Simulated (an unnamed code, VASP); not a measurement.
# One calculation of Be4Ga2C, two programs

```
CELL_PARAMETERS angstrom
4.51655 0.00000 0.00000
0.00000 4.51655 0.00000
0.00000 0.00000 3.69256
ATOMIC_POSITIONS crystal
Be 0.24689 0.50000 0.21129
Be 0.75311 0.50000 0.21129
Be 0.50000 0.24689 0.21129
Be 0.50000 0.75311 0.21129
Ga 0.50000 0.00000 0.55192
Ga 0.00000 0.50000 0.55192
C 0.00000 0.00000 0.66678
```

Alike in both runs: task relaxation of cell and atoms; functional PBE; k mesh 4 × 4 × 6; occupations gaussian, width 0.1 eV; no spin polarisation.

|  | VASP | unnamed code |
| --- | --- | --- |
| version | VASP 6.6.1 | unnamed code |
| potentials or method | VASP PAW PBE potentials, release 64 (Be, Ga_d, C), cutoff 600 eV | scalar-relativistic, plane waves, PAW |
| valence electrons in the cell | 38 | 38 |

The unnamed code gave:

```
gap on the k mesh at the Fermi level, each at its own relaxed structure (eV) : none
relaxed volume (Å³/atom)                                                     : 13.46
relaxed length of the cell vector where the two differ most in proportion (Å)              : 4.752
```

**Question.** Estimate VASP's values.

**Answer.** gap on the k mesh at the Fermi level, each at its own relaxed structure (eV): none; relaxed volume (Å³/atom): 14.07; relaxed length of the cell vector where the two differ most in proportion (Å): 4.861.

A gap of «none» marks a metal or a gap that the smearing closes.

Noted on VASP's run: the volume moved by over 15 %.

Time and hardware:

|  | VASP | unnamed code |
| --- | --- | --- |
| wall time | not given | 56 s |
| run on | 1 core | 1 thread |
| processor | Intel Xeon 8259CL | Intel Xeon Platinum 8488C (Sapphire Rapids) |
| launch command | `mpirun -np 1 vasp_std > vasp.out` | `dft run input.yaml --threads 1 --pin off --max-ram 2560MiB --backend cpu --events-out ev --progress --plain --runs-dir out` |

Each time is that of a single run on a shared host, so it is rough. The unnamed code's time covers its whole relaxation, of 13 steps. The unnamed code was a development build. These times show the scale of the cost.
